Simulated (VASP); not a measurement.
# Fe (Im-3m) in VASP: single point with PBE

Aim: the single point of Fe with PBE.

Program: VASP 6.6.1. These are calculated values, not measurements. Logs are shortened: lines on timing, memory, paths and dates and some standing lists are left out, and cuts for length are marked.

### Step 1. The cell of the first run

It takes space group Im-3m (No. 229, cubic). Conventional cell: a = 2.832 Å, b = 2.832 Å, c = 2.832 Å, α = 90.00°, β = 90.00°, γ = 90.00°. Within 3.2 Å of Fe (site symmetry m-3m) lie 14 Fe at 2.45 to 2.83 Å.

### Step 2. Single point, PBE, collinear spin, ferromagnetic start

File INCAR:

```
SYSTEM = Fe
  ALGO = Normal
  EDIFF = 1E-6
  ENCUT = 600
  GGA = PE
  GGA_COMPAT = .False.
  ISIF = 2
  ISMEAR = -1
  ISPIN = 2
  LASPH = .True.
  LCHARG = .False.
  LMAXMIX = 4
  LORBIT = 11
  LREAL = .False.
  LWAVE = .False.
  MAGMOM = 2.44
  NBANDS = 14
  NELM = 200
  PREC = Accurate
  SIGMA = 0.05
```

File KPOINTS:

```
k-points
0
Gamma
  20 20 20
  0 0 0
```

File POSCAR:

```
Fe
1.0
   -1.4158452750      1.4158452750      1.4158452750
    1.4158452750     -1.4158452750      1.4158452750
    1.4158452750      1.4158452750     -1.4158452750
Fe
1
Direct
    0.0000000000      0.0000000000      0.0000000000
```

Potentials or basis: VASP PAW PBE potentials, release 64 (Fe).

Started as:

```bash
$ cat potpaw_PBE.64/Fe/POTCAR > POTCAR
$ mpirun -np 1 vasp_std > vasp.out
```

OUTCAR:

```text
SYSTEM = Fe
   EDIFF = 1E-6
   ENCUT = 600
   GGA = PE
   ISIF = 2
   ISMEAR = -1
   ISPIN = 2
   LASPH = .True.
   LORBIT = 11
   LREAL = .False.
   NELM = 200
   PREC = Accurate

 ion  position               nearest neighbor table
   1  0.000  0.000  0.000-

  LATTYP: Found a body centered cubic cell.
 ALAT       =     2.8316905500

  Lattice vectors:

 A1 = (  -1.4158452750,   1.4158452750,   1.4158452750)
 A2 = (   1.4158452750,  -1.4158452750,   1.4158452750)
 A3 = (   1.4158452750,   1.4158452750,  -1.4158452750)

Analysis of symmetry for initial positions (statically):
=====================================================================
 Subroutine PRICEL returns:
 Original cell was already a primitive cell.

 Routine SETGRP: Setting up the symmetry group for a
 body centered cubic supercell.

 Subroutine GETGRP returns: Found 48 space group operations
 (whereof 48 operations were pure point group operations)
 out of a pool of 48 trial point group operations.

The static configuration has the point symmetry O_h .

Analysis of symmetry for dynamics (positions and initial velocities):
=====================================================================
 Subroutine PRICEL returns:
 Original cell was already a primitive cell.

 Routine SETGRP: Setting up the symmetry group for a
 body centered cubic supercell.

 Subroutine GETGRP returns: Found 48 space group operations
 (whereof 48 operations were pure point group operations)
 out of a pool of 48 trial point group operations.

The dynamic configuration has the point symmetry O_h .

Analysis of structural, dynamic, and magnetic symmetry:
=====================================================================
 Subroutine PRICEL returns:
 Original cell was already a primitive cell.

 Routine SETGRP: Setting up the symmetry group for a
 body centered cubic supercell.

 Subroutine GETGRP returns: Found 48 space group operations
 (whereof 48 operations were pure point group operations)
 out of a pool of 48 trial point group operations.

The overall configuration has the point symmetry O_h .

 Subroutine INISYM returns: Found 48 space group operations
 (whereof 48 operations are pure point group operations),
 and found     1 'primitive' translations

----------------------------------------------------------------------------------------

                                     Primitive cell

  volume of cell :      11.3529

  direct lattice vectors                    reciprocal lattice vectors
    -1.415845275  1.415845275  1.415845275     0.000000000  0.353145933  0.353145933
     1.415845275 -1.415845275  1.415845275     0.353145933  0.000000000  0.353145933
     1.415845275  1.415845275 -1.415845275     0.353145933  0.353145933  0.000000000

  length of vectors
     2.452315952  2.452315952  2.452315952     0.499423767  0.499423767  0.499423767

  position of ions in fractional coordinates (direct lattice)
     0.000000000  0.000000000  0.000000000

  ion indices of the primitive-cell ions
   primitive index   ion index
                 1           1

----------------------------------------------------------------------------------------

 KPOINTS: k-points

Automatic generation of k-mesh.
 Grid dimensions read from file:
 generate k-points for:   20   20   20

 Generating k-lattice:

  Cartesian coordinates                     Fractional coordinates (reciprocal lattice)
     0.000000000  0.017657297  0.017657297     0.050000000  0.000000000  0.000000000
     0.017657297  0.000000000  0.017657297     0.000000000  0.050000000  0.000000000
     0.017657297  0.017657297  0.000000000     0.000000000  0.000000000  0.050000000

  Length of vectors
     0.024971188  0.024971188  0.024971188

  Shift w.r.t. Gamma in fractional coordinates (k-lattice)
     0.000000000  0.000000000  0.000000000

 Subroutine IBZKPT returns following result:
 ===========================================

 Found    256 irreducible k-points:

 Following reciprocal coordinates:
            Coordinates               Weight
  0.000000  0.000000  0.000000      1.000000
  0.050000  0.000000  0.000000     12.000000
  0.100000  0.000000  0.000000     12.000000
  0.150000  0.000000  0.000000     12.000000
  0.200000  0.000000  0.000000     12.000000
  0.250000  0.000000  0.000000     12.000000
[... 16 lines left out ...]
  0.200000  0.100000  0.000000     48.000000
  0.250000  0.100000  0.000000     48.000000
 [... further k-points ...]
   k-points           NKPTS =    256   k-points in BZ     NKDIM =    256   number of bands    NBANDS=     14
   number of dos      NEDOS =    301   number of ions     NIONS =      1
   total plane-waves  NPLWV =   8000
   dimension x,y,z NGX =    20 NGY =   20 NGZ =   20
   dimension x,y,z NGXF=    40 NGYF=   40 NGZF=   40
   ions per type =               1
   NGX,Y,Z   is equivalent  to a cutoff of  13.56, 13.56, 13.56 a.u.
   NGXF,Y,Z  is equivalent  to a cutoff of  27.12, 27.12, 27.12 a.u.
 SYSTEM =  Fe
   PREC   = accura    normal or accurate (medium, high low for compatibility)
   ISTART =      0    job   : 0-new  1-cont  2-samecut
   ICHARG =      2    charge: 1-file 2-atom 10-const
   ISPIN  =      2    spin polarized calculation?
   LNONCOLLINEAR =      F non collinear calculations
   LSORBIT =      F    spin-orbit coupling
   LASPH  =      T    aspherical Exc in radial PAW
   ENCUT  =  600.0 eV  44.10 Ry    6.64 a.u.   4.90  4.90  4.90*2*pi/ulx,y,z
   NELM   =    200;   NELMIN=  2; NELMDL= -5     # of ELM steps
   EDIFF  = 0.1E-05   stopping-criterion for ELM
   LREAL  =      F    real-space projection
   EDIFFG = 0.1E-04   stopping-criterion for IOM
   NSW    =      0    number of steps for IOM
   IBRION =     -1    ionic relax: 0-MD 1-quasi-New 2-CG
   NFREE  =      0    steps in history (QN), initial steepest desc. (CG)
   ISIF   =      2    stress and relaxation
   ISYM   =      2    0-nonsym 1-usesym 2-fastsym
   POTIM  = 0.5000    time-step for ionic-motion
   TEBEG  =    0.0;   TEEND  =   0.0 temperature during run
   PSTRESS=    0.0 pullay stress
   NELECT =       8.0000    total number of electrons
   NUPDOWN=      -1.0000    fix difference up-down
   EMIN   =  10.00;   EMAX   =-10.00  energy-range for DOS
   EFERMI =   0.00;   METHOD = LEGACY
   ISMEAR =    -1;   SIGMA  =   0.05  broadening in eV -4-tet -1-fermi 0-gaus
   EFERMI_NEDOS =   21; number of points for ismear=-14 and -15
   IALGO  =     38    algorithm
   IMIX   =      4    mixing-type and parameters
     AMIX     =   0.40;   BMIX     =  1.00
     AMIX_MAG =   1.60;   BMIX_MAG =  1.00
  volume/ion in A,a.u.               =      11.35        76.61
  Fermi-wavevector in a.u.,A,eV,Ry     =   1.456808  2.752968 28.875509  2.122290
  Thomas-Fermi vector in A             =   2.573683
   LORBIT       =     11    0 simple, 1 ext, 2 COOP (PROOUT), +10 PAW based schemes
   GGA     = PE    functional components
   LHFCALC =     F    Hartree Fock is set to
   AEXX    =    0.0000 exact exchange contribution
   IVDW    =     0    specifies the selected vdW correction
   LEPSILON=     F    determine dielectric tensor
   LRPA    =     F    only Hartree local field effects (RPA)
 spin polarized calculation
  energy-cutoff  :      600.00
  volume of cell :       11.35
 maximum number of plane-waves:       394
   NGX =  9   NGY =  9   NGZ =  9

 number of electron       8.0000006 magnetization       2.1925328

 Free energy of the ion-electron system (eV)
  ---------------------------------------------------
  ext. energy  EPLUGINS =         0.00000000
  ---------------------------------------------------
  free energy    TOTEN  =        -8.24635499 eV

  energy without entropy =       -8.23803991  energy(sigma->0) =       -8.24219745

 E-fermi :   5.8279     XC(G=0): -13.1209

 val. band max:        5.8277945452   @ k =  -0.4500  -0.4500   0.3000
 cond. band min:       5.8311159996   @ k =  -0.4000   0.5000   0.1500
 fundamental gap:      0.0033214544
 Fermi energy:         5.8279336371

 spin component 1

 k-point     1 :       0.0000    0.0000    0.0000
  band No.  band energies     occupation
      1      -2.6065      1.00000
      2       3.5235      1.00000
      3       3.5235      1.00000
      4       3.5235      1.00000
      5       4.7351      1.00000
      6       4.7351      1.00000
      7      30.8597      0.00000
      8      30.8597      0.00000
      9      30.8597      0.00000
     10      35.9468      0.00000
     11      35.9468      0.00000
     12      38.2512      0.00000
     13      38.2512      0.00000
     14      38.2512      0.00000
[... 375 lines left out ...]
 k-point    24 :       0.2500    0.1000    0.0000
  band No.  band energies     occupation
      1       0.5507      1.00000
      2       2.8068      1.00000
      3       3.2634      1.00000
      4       4.5674      1.00000
      5       4.9343      1.00000
      6       5.5405      0.99682
      7      19.5245      0.00000
      8      24.0079      0.00000
      9      27.4893      0.00000
     10      30.9468      0.00000
     11      35.3570      0.00000
     12      36.8428      0.00000
     13      42.5379      0.00000
     14      44.6136      0.00000

 [... further k-points ...]

 spin component 2

 k-point     1 :       0.0000    0.0000    0.0000
  band No.  band energies     occupation
      1      -2.4387      1.00000
      2       5.4347      0.99962
      3       5.4349      0.99961
      4       5.4349      0.99961
      5       7.4902      0.00000
      6       7.4903      0.00000
      7      30.6083      0.00000
      8      30.6083      0.00000
      9      30.6083      0.00000
     10      36.1434      0.00000
     11      36.1435      0.00000
     12      38.9085      0.00000
     13      38.9085      0.00000
     14      38.9086      0.00000
[... 375 lines left out ...]
 k-point    24 :       0.2500    0.1000    0.0000
  band No.  band energies     occupation
      1       0.9856      1.00000
      2       4.5715      1.00000
      3       4.8760      1.00000
      4       7.0835      0.00000
      5       7.4976      0.00000
      6       7.7473      0.00000
      7      20.2753      0.00000
      8      24.4082      0.00000
      9      28.0575      0.00000
     10      31.1695      0.00000
     11      35.8547      0.00000
     12      37.1767      0.00000
     13      42.7646      0.00000
     14      45.0665      0.00000

 [... further k-points ...]

------------------------ aborting loop because EDIFF is reached ----------------------------------------

  FORCE on cell =-STRESS in cart. coord.  units (eV):
  Direction    XX          YY          ZZ          XY          YZ          ZX
  --------------------------------------------------------------------------------------
  -------------------------------------------------------------------------------------
  Total       -0.0172147     -0.0172147     -0.0172147     -0.0000000      0.0000000     -0.0000000
  in kB       -2.4294214     -2.4294214     -2.4294214     -0.0000000      0.0000000     -0.0000000
  external PRESSURE =      -2.4294214 kB  Pullay stress =       0.0000000 kB

 VOLUME and BASIS-vectors are now :
 -----------------------------------------------------------------------------
  energy-cutoff  :      600.00
  volume of cell :       11.35
      direct lattice vectors                 reciprocal lattice vectors
    -1.415845275  1.415845275  1.415845275     0.000000000  0.353145933  0.353145933
     1.415845275 -1.415845275  1.415845275     0.353145933  0.000000000  0.353145933
     1.415845275  1.415845275 -1.415845275     0.353145933  0.353145933  0.000000000

 POSITION                                       TOTAL-FORCE (eV/Angst)
 -----------------------------------------------------------------------------------
      0.00000      0.00000      0.00000        -0.000000     -0.000000     -0.000000
 -----------------------------------------------------------------------------------
    total drift:                                0.000000     -0.000000      0.000000

  FREE ENERGIE OF THE ION-ELECTRON SYSTEM (eV)
  ---------------------------------------------------
  free  energy   TOTEN  =        -8.2463549921 eV

  energy  without entropy=       -8.2380399081  energy(sigma->0) =       -8.24219745

 total charge

# of ion       s       p       d       tot
------------------------------------------
    1        0.488   0.542   6.240   7.269

 magnetization (x)

# of ion       s       p       d       tot
------------------------------------------
    1       -0.013  -0.056   2.259   2.190
```

It took 62 s on 1 thread of Intel Xeon (Emerald Rapids), shared host; peak memory 0.19 GiB.

What came out:

```yaml
Free_energy: -8.2464 eV
Pressure: -0.2 GPa
Net_moment: 2.19 μB per cell
Site_moments: Fe +2.19 μB
Valence_electrons_inside_the_program's_atomic_spheres: Fe 7.27
```
